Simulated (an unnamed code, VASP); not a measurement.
# Two plane-wave programs on Pd

```xyz
1
Lattice="0.0000 1.8119 1.8119 1.8119 0.0000 1.8119 1.8119 1.8119 0.0000" Properties=species:S:1:pos:R:3 pbc="T T T"
Pd    0.0000    0.0000    0.0000
```

Alike in both runs: task relaxation of cell and atoms; functional PBE; k mesh 19 × 19 × 19; occupations fermi-dirac, width 0.08 eV; no spin polarisation.

|  | VASP | unnamed code |
| --- | --- | --- |
| version | VASP 6.6.1 | unnamed code |
| potentials or method | VASP PAW PBE potentials, release 64 (Pd) | PAW with the unnamed code's default frozen-core files, scalar-relativistic |
| plane-wave cutoff (eV) | 600 | 420 |
| valence electrons in the cell | 10 | 18 |

|  | VASP | unnamed code | unnamed code less VASP |
| --- | --- | --- | --- |
| relaxed volume (Å³/atom) | 15.33 | 15.35 | +0.025 |
| relaxed cell length with the largest relative difference (Å) | 2.788 | 2.790 | +0.0015 |

VASP's potentials hold 10 valence electrons a cell and the unnamed code's 18, so a difference there can come from the potentials and not from the codes.

Noted on VASP's run: the volume moved by over 15 %.
